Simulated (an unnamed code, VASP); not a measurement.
**Cu in VASP and in the unnamed code**

INCAR

```
PREC = Accurate ; ENCUT = 520
EDIFF = 1E-6 ; ISMEAR = 0
SIGMA = 0.15 ; LREAL = False
LASPH = True ; NELM = 100
ALGO = Fast ; ISIF = 2
LWAVE = False ; LCHARG = True
LELF = True ; LVHAR = True
NBANDS = 12
```

File KPOINTS:

```
regular mesh
0
Gamma
  24 24 24
```

Contents of POSCAR:

```
Cu
1.0
   -1.4032246037      1.4032246037      1.4432165049
    1.4032246037     -1.4032246037      1.4432165049
    1.4032246037      1.4032246037     -1.4432165049
Cu
1
Direct
    0.0000000000      0.0000000000      0.0000000000
```

Input for the unnamed code:

```yaml
crystal:
  lattice:
    - [-1.4032246037, 1.4032246037, 1.4432165049]
    - [1.4032246037, -1.4032246037, 1.4432165049]
    - [1.4032246037, 1.4032246037, -1.4432165049]
  atoms:
    - { symbol: Cu, position: [0.0, 0.0, 0.0] }
basis:
  ecutwfc: 520.0
kpoints:
  mp_grid: { grid: [24, 24, 24] }
hamiltonian:
  xc: lda
  pseudopotentials: { kind: paw, paw: { folder: soft_1 } }
scf:
  occupations: { method: gaussian, width: 0.15 }
output:
  forces: true
  stress: true
  eigenvalues: true
```

Alike in both runs: task single point; functional LDA; k mesh 24 × 24 × 24; occupations gaussian, width 0.15 eV; no spin polarisation.

|  | VASP | unnamed code |
| --- | --- | --- |
| version | VASP 6.6.1 | unnamed code |
| potentials or method | VASP PAW LDA potentials, release 64 (Cu) | scalar-relativistic, plane waves, PAW |
| plane-wave cutoff (eV) | 520 | 520 |
| valence electrons in the cell | 11 | 19 |

The unnamed code gave:

```
gap on the k mesh at the Fermi level (eV)                     : none
pressure (GPa)                                                : -6.7
traceless stress, the component that is largest in VASP (GPa) : 0.32
```

Estimate VASP's values.

gap on the k mesh at the Fermi level (eV): none; pressure (GPa): -5.7; traceless stress, the component that is largest in VASP (GPa): 0.32.

The unnamed code warns that its potentials were made for another functional, while VASP's fit it. LDA's correlation is that of Perdew and Zunger in VASP and of Perdew and Wang (1992) in the unnamed code. A gap of «none» marks a metal or a gap that the smearing closes. VASP's potentials hold 11 valence electrons a cell and the unnamed code's 19, so a difference there can come from the potentials and not from the codes.

Time and hardware:

- unnamed code: 4.2 s of wall time on 1 thread of an AMD EPYC 9R45 (Zen 5), started by `dft run input.yaml --threads 1 --pin off --max-ram 2048MiB --backend cpu --events-out ev --progress --plain --runs-dir out`.

Each run was timed once on a host shared with other jobs, which can slow it. A run may also have computed things that aren't shown. The unnamed code was a development build. These times show the scale of the cost.
